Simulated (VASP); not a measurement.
# Al (Fm-3m) in VASP: single point with HSE06

Aim: the single point of Al with HSE06.

Program: VASP 6.6.1. These are calculated values, not measurements. Logs are shortened: lines on timing, memory, paths and dates and some standing lists are left out, and cuts for length are marked.

## Step 1: The cell of the first run

Symmetry: Fm-3m, No. 225, cubic system. Conventional cell: a = 4.050 Å, b = 4.050 Å, c = 4.050 Å, α = 90.00°, β = 90.00°, γ = 90.00°. Within 3.8 Å of Al (site symmetry m-3m) lie 12 Al at 2.86 Å.

## Step 2: Single point, HSE06

POSCAR

```
Al
1.0
    0.0000000000      2.0248050000      2.0248050000
    2.0248050000      0.0000000000      2.0248050000
    2.0248050000      2.0248050000      0.0000000000
Al
1
Direct
    0.0000000000      0.0000000000      0.0000000000
```

INCAR.step1

```
SYSTEM = Al
PREC     = Accurate       ! precision mode
ENCUT    = 400            ! plane-wave cutoff, eV
EDIFF    = 1E-5           ! SCF threshold, eV
ISMEAR   = 0              ! smearing method
SIGMA    = 0.1            ! smearing width, eV
LREAL    = .FALSE.        ! projectors in reciprocal space
LASPH    = .TRUE.         ! aspherical terms in the spheres
NELM     = 120            ! most SCF steps
ALGO     = Normal         ! electronic algorithm
ISIF     = 2              ! what is computed and relaxed
LWAVE    = .TRUE.         ! write WAVECAR
LCHARG   = .FALSE.        ! write CHGCAR
GGA      = PE             ! functional
NBANDS   = 8              ! bands
GGA_COMPAT= .FALSE.
```

INCAR.step2

```
SYSTEM = Al
PREC     = Accurate       ! precision mode
ENCUT    = 400            ! plane-wave cutoff, eV
EDIFF    = 1E-6           ! SCF threshold, eV
ISMEAR   = 0              ! smearing method
SIGMA    = 0.1            ! smearing width, eV
LREAL    = .FALSE.        ! projectors in reciprocal space
LASPH    = .TRUE.         ! aspherical terms in the spheres
NELM     = 120            ! most SCF steps
ALGO     = Normal         ! electronic algorithm
ISIF     = 2              ! what is computed and relaxed
LWAVE    = .FALSE.        ! write WAVECAR
LCHARG   = .FALSE.        ! write CHGCAR
GGA      = PE             ! functional
LHFCALC  = .TRUE.         ! exact exchange
HFSCREEN = 0.2079         ! screening, 1/A
PRECFOCK = Normal       
ISTART   = 1            
NBANDS   = 8              ! bands
GGA_COMPAT= .FALSE.
```

KPOINTS

```
regular mesh
0
G
  10 10 10
  0 0 0
```

Potentials or basis: VASP PAW PBE potentials, release 64 (Al).

Run with:

```console
$ cat potpaw_PBE.64/Al/POTCAR > POTCAR
$ cp INCAR.step1 INCAR
$ mpirun -np 1 vasp_std > vasp.out
$ cp INCAR.step2 INCAR
$ mpirun -np 1 vasp_std > vasp.out
```

OUTCAR:

```text
SYSTEM = Al
   PREC = Accurate
   ENCUT = 400
   EDIFF = 1E-6
   ISMEAR = 0
   LREAL = .FALSE.
   LASPH = .TRUE.
   NELM = 120
   ISIF = 2
   GGA = PE
   LHFCALC = .TRUE.
   HFSCREEN = 0.2079
   PRECFOCK = Normal
   ISTART = 1

 ion  position               nearest neighbor table
   1  0.000  0.000  0.000-

  LATTYP: Found a face centered cubic cell.
 ALAT       =     4.0496100000

  Lattice vectors:

 A1 = (   0.0000000000,   2.0248050000,   2.0248050000)
 A2 = (   2.0248050000,   0.0000000000,   2.0248050000)
 A3 = (   2.0248050000,   2.0248050000,   0.0000000000)

Analysis of symmetry for initial positions (statically):
=====================================================================
 Subroutine PRICEL returns:
 Original cell was already a primitive cell.

 Routine SETGRP: Setting up the symmetry group for a
 face centered cubic supercell.

 Subroutine GETGRP returns: Found 48 space group operations
 (whereof 48 operations were pure point group operations)
 out of a pool of 48 trial point group operations.

The static configuration has the point symmetry O_h .

Analysis of symmetry for dynamics (positions and initial velocities):
=====================================================================
 Subroutine PRICEL returns:
 Original cell was already a primitive cell.

 Routine SETGRP: Setting up the symmetry group for a
 face centered cubic supercell.

 Subroutine GETGRP returns: Found 48 space group operations
 (whereof 48 operations were pure point group operations)
 out of a pool of 48 trial point group operations.

The dynamic configuration has the point symmetry O_h .

 Subroutine INISYM returns: Found 48 space group operations
 (whereof 48 operations are pure point group operations),
 and found     1 'primitive' translations

----------------------------------------------------------------------------------------

                                     Primitive cell

  volume of cell :      16.6027

  direct lattice vectors                    reciprocal lattice vectors
     0.000000000  2.024805000  2.024805000    -0.246937359  0.246937359  0.246937359
     2.024805000  0.000000000  2.024805000     0.246937359 -0.246937359  0.246937359
     2.024805000  2.024805000  0.000000000     0.246937359  0.246937359 -0.246937359

  length of vectors
     2.863506692  2.863506692  2.863506692     0.427708053  0.427708053  0.427708053

  position of ions in fractional coordinates (direct lattice)
     0.000000000  0.000000000  0.000000000

  ion indices of the primitive-cell ions
   primitive index   ion index
                 1           1

----------------------------------------------------------------------------------------

 KPOINTS: regular mesh

Automatic generation of k-mesh.
 Grid dimensions read from file:
 generate k-points for:   10   10   10

 Generating k-lattice:

  Cartesian coordinates                     Fractional coordinates (reciprocal lattice)
    -0.024693736  0.024693736  0.024693736     0.100000000  0.000000000  0.000000000
     0.024693736 -0.024693736  0.024693736     0.000000000  0.100000000  0.000000000
     0.024693736  0.024693736 -0.024693736     0.000000000  0.000000000  0.100000000

  Length of vectors
     0.042770805  0.042770805  0.042770805

  Shift w.r.t. Gamma in fractional coordinates (k-lattice)
     0.000000000  0.000000000  0.000000000

 Subroutine IBZKPT returns following result:
 ===========================================

 Found     47 irreducible k-points:

 Following reciprocal coordinates:
            Coordinates               Weight
  0.000000  0.000000  0.000000      1.000000
  0.100000  0.000000  0.000000      8.000000
  0.200000  0.000000  0.000000      8.000000
  0.300000  0.000000  0.000000      8.000000
  0.400000  0.000000  0.000000      8.000000
  0.500000  0.000000  0.000000      4.000000
[... 16 lines left out ...]
  0.300000  0.300000  0.000000      6.000000
  0.400000  0.300000  0.000000     24.000000
 [... further k-points ...]
   k-points           NKPTS =     47   k-points in BZ     NKDIM =   1000   number of bands    NBANDS=      8
   number of dos      NEDOS =    301   number of ions     NIONS =      1
   total plane-waves  NPLWV =   8000
   dimension x,y,z NGX =    20 NGY =   20 NGZ =   20
   dimension x,y,z NGXF=    40 NGYF=   40 NGZF=   40
   ions per type =               1
   NGX,Y,Z   is equivalent  to a cutoff of  11.61, 11.61, 11.61 a.u.
   NGXF,Y,Z  is equivalent  to a cutoff of  23.22, 23.22, 23.22 a.u.
 SYSTEM =  Al
   PREC   = accura    normal or accurate (medium, high low for compatibility)
   ISTART =      1    job   : 0-new  1-cont  2-samecut
   ICHARG =      0    charge: 1-file 2-atom 10-const
   ISPIN  =      1    spin polarized calculation?
   LNONCOLLINEAR =      F non collinear calculations
   LSORBIT =      F    spin-orbit coupling
   LASPH  =      T    aspherical Exc in radial PAW
   ENCUT  =  400.0 eV  29.40 Ry    5.42 a.u.   4.67  4.67  4.67*2*pi/ulx,y,z
   NELM   =    120;   NELMIN=  2; NELMDL=  0     # of ELM steps
   EDIFF  = 0.1E-05   stopping-criterion for ELM
   LREAL  =      F    real-space projection
   EDIFFG = 0.1E-04   stopping-criterion for IOM
   NSW    =      0    number of steps for IOM
   IBRION =     -1    ionic relax: 0-MD 1-quasi-New 2-CG
   NFREE  =      0    steps in history (QN), initial steepest desc. (CG)
   ISIF   =      2    stress and relaxation
   ISYM   =      3    0-nonsym 1-usesym 2-fastsym
   POTIM  = 0.5000    time-step for ionic-motion
   TEBEG  =    0.0;   TEEND  =   0.0 temperature during run
   PSTRESS=    0.0 pullay stress
   NELECT =       3.0000    total number of electrons
   NUPDOWN=      -1.0000    fix difference up-down
   EMIN   =  10.00;   EMAX   =-10.00  energy-range for DOS
   EFERMI =   0.00;   METHOD = LEGACY
   ISMEAR =     0;   SIGMA  =   0.10  broadening in eV -4-tet -1-fermi 0-gaus
   EFERMI_NEDOS =   21; number of points for ismear=-14 and -15
   IALGO  =     38    algorithm
   IMIX   =      1    mixing-type and parameters
     AMIX     =   0.40;   BMIX     =  1.00
     AMIX_MAG =   1.60;   BMIX_MAG =  1.00
  volume/ion in A,a.u.               =      16.60       112.04
  Fermi-wavevector in a.u.,A,eV,Ry     =   0.925526  1.748991 11.654733  0.856599
  Thomas-Fermi vector in A             =   2.051390
   LORBIT       =      0    0 simple, 1 ext, 2 COOP (PROOUT), +10 PAW based schemes
   GGA     = PE    functional components
   LHFCALC =     T    Hartree Fock is set to
   PRECFOCK=normal    Normal, Fast or Accurate (Low or Medium for compatibility)
   ENCUT4O =  -1.0   cutoff for four orbital integrals eV
   NKREDX  =     1    reduce k-point grid by
   NKREDY  =     1    reduce k-point grid by
   NKREDZ  =     1    reduce k-point grid by
   AEXX    =    0.2500 exact exchange contribution
   HFSCREEN=    0.2079 screening length (either q_TF or 0.3 A-1)
   HFSCREENC=   0.2079 screening length for correlation (either q_TF or 0.3 A-1)
   ENCUTFOCK=  -1.0 apply spherical cutoff to Coloumb kernel
   IVDW    =     0    specifies the selected vdW correction
   LEPSILON=     F    determine dielectric tensor
   LRPA    =     F    only Hartree local field effects (RPA)
 non-spin polarized calculation
 Gauss-broadening in eV      SIGMA  =   0.10
  energy-cutoff  :      400.00
  volume of cell :       16.60
 maximum number of plane-waves:       311
  NGX = 16; NGY = 16; NGZ = 16

 number of electron       3.0000000 magnetization

 Free energy of the ion-electron system (eV)
  ---------------------------------------------------
  ext. energy  EPLUGINS =         0.00000000
  ---------------------------------------------------
  free energy    TOTEN  =        -4.07985480 eV

  energy without entropy =       -4.07570705  energy(sigma->0) =       -4.07778092

 E-fermi :   8.1076     XC(G=0):  -8.3957

 val. band max:        8.0878974488   @ k =  -0.4000   0.4000   0.1000
 cond. band min:       8.1992086111   @ k =  -0.3000   0.2000   0.0000
 fundamental gap:      0.1113111623
 Fermi energy:         8.1076367064

 k-point     1 :       0.0000    0.0000    0.0000
  band No.  band energies     occupation
      1      -4.7208      2.00000
      2      21.5947      0.00000
      3      21.5947      0.00000
      4      21.5947      0.00000
      5      23.0620      0.00000
      6      23.0620      0.00000
      7      23.0620      0.00000
      8      25.3170      0.00000

 k-point     2 :       0.1000    0.0000    0.0000
  band No.  band energies     occupation
      1      -4.4176      2.00000
      2      18.1133      0.00000
      3      20.8169      0.00000
      4      20.8169      0.00000
      5      23.6989      0.00000
      6      24.2605      0.00000
      7      24.2605      0.00000
      8      27.2534      0.00000

 k-point     3 :       0.2000    0.0000    0.0000
  band No.  band energies     occupation
      1      -3.5095      2.00000
      2      13.8547      0.00000
      3      20.0163      0.00000
      4      20.0163      0.00000
      5      23.3778      0.00000
      6      24.7005      0.00000
      7      24.7005      0.00000
      8      26.8101      0.00000

 k-point     4 :       0.3000    0.0000    0.0000
  band No.  band energies     occupation
      1      -1.9996      2.00000
      2       9.7993      0.00000
      3      19.6455      0.00000
      4      19.6455      0.00000
      5      22.8757      0.00000
      6      22.8757      0.00000
      7      23.1903      0.00000
      8      26.8329      0.00000

 k-point     5 :       0.4000    0.0000    0.0000
  band No.  band energies     occupation
      1       0.1082      2.00000
      2       6.0774      2.00000
      3      19.7435      0.00000
      4      19.7435      0.00000
      5      21.3717      0.00000
      6      21.3717      0.00000
      7      23.3966      0.00000
      8      25.2828      0.00000
[... 177 lines left out ...]
 k-point    22 :      -0.2000    0.2000    0.0000
  band No.  band energies     occupation
      1      -1.4972      2.00000
      2      11.3853      0.00000
      3      13.0208      0.00000
      4      20.0553      0.00000
      5      22.1060      0.00000
      6      24.4731      0.00000
      7      25.4728      0.00000
      8      26.4475      0.00000

 k-point    23 :       0.3000    0.3000    0.0000
  band No.  band energies     occupation
      1      -1.0979      2.00000
      2      14.4394      0.00000
      3      15.2996      0.00000
      4      15.4605      0.00000
      5      15.4605      0.00000
      6      19.1225      0.00000
      7      31.5898      0.00000
      8      32.7679      0.00000

 k-point    24 :       0.4000    0.3000    0.0000
  band No.  band energies     occupation
      1       0.4012      2.00000
      2      11.7946      0.00000
      3      12.2782      0.00000
      4      15.0484      0.00000
      5      16.4225      0.00000
      6      20.1598      0.00000
      7      30.8385      0.00000
      8      33.1423      0.00000

 [... further k-points ...]
[... 5 lines left out ...]
  --------------------------------------------------------------------------------------
  -------------------------------------------------------------------------------------
  Total       -0.1802821     -0.1802821     -0.1802821     -0.0000000      0.0000000     -0.0000000
  in kB      -17.3973676    -17.3973676    -17.3973676     -0.0000000      0.0000000     -0.0000000
  external PRESSURE =     -17.3973676 kB  Pullay stress =       0.0000000 kB

 VOLUME and BASIS-vectors are now :
 -----------------------------------------------------------------------------
  energy-cutoff  :      400.00
  volume of cell :       16.60
      direct lattice vectors                 reciprocal lattice vectors
     0.000000000  2.024805000  2.024805000    -0.246937359  0.246937359  0.246937359
     2.024805000  0.000000000  2.024805000     0.246937359 -0.246937359  0.246937359
     2.024805000  2.024805000  0.000000000     0.246937359  0.246937359 -0.246937359

 POSITION                                       TOTAL-FORCE (eV/Angst)
 -----------------------------------------------------------------------------------
      0.00000      0.00000      0.00000        -0.000000      0.000000      0.000000
 -----------------------------------------------------------------------------------
    total drift:                               -0.000000     -0.000000     -0.000000

  FREE ENERGIE OF THE ION-ELECTRON SYSTEM (eV)
  ---------------------------------------------------
  free  energy   TOTEN  =        -4.0798547950 eV

  energy  without entropy=       -4.0757070523  energy(sigma->0) =       -4.07778092
```

Run time: 12 min. Hardware: 1 thread of Intel Xeon Platinum 8259CL at 2.50GHz (Skylake/Cascade Lake), shared host; peak memory 0.23 GiB.

Results:

```yaml
Free_energy: -4.0799 eV
Pressure: -1.7 GPa
Band_gap_on_the_k_mesh: zero (an odd number of electrons rules out a gap without spin polarisation)
```

Levels at points of the mesh, in eV from the Fermi level:
| k point | band 1 | band 2 | band 3 | band 4 | band 5 |
| --- | --- | --- | --- | --- | --- |
| (0.00, 0.00, 0.00) | -12.83 | 13.49 | 13.49 | 13.49 | 14.95 |
| (0.50, 0.00, 0.00) | -5.42 | -5.17 | 12.17 | 12.17 | 12.26 |
| (0.50, 0.50, 0.00) | -3.57 | -1.91 | 5.66 | 6.02 | 6.02 |

Caveat: the PAW data sets were made with another functional, which shifts forces and pressure a little.

The gap in the log of VASP goes by the Fermi energy; the results here count the filled bands.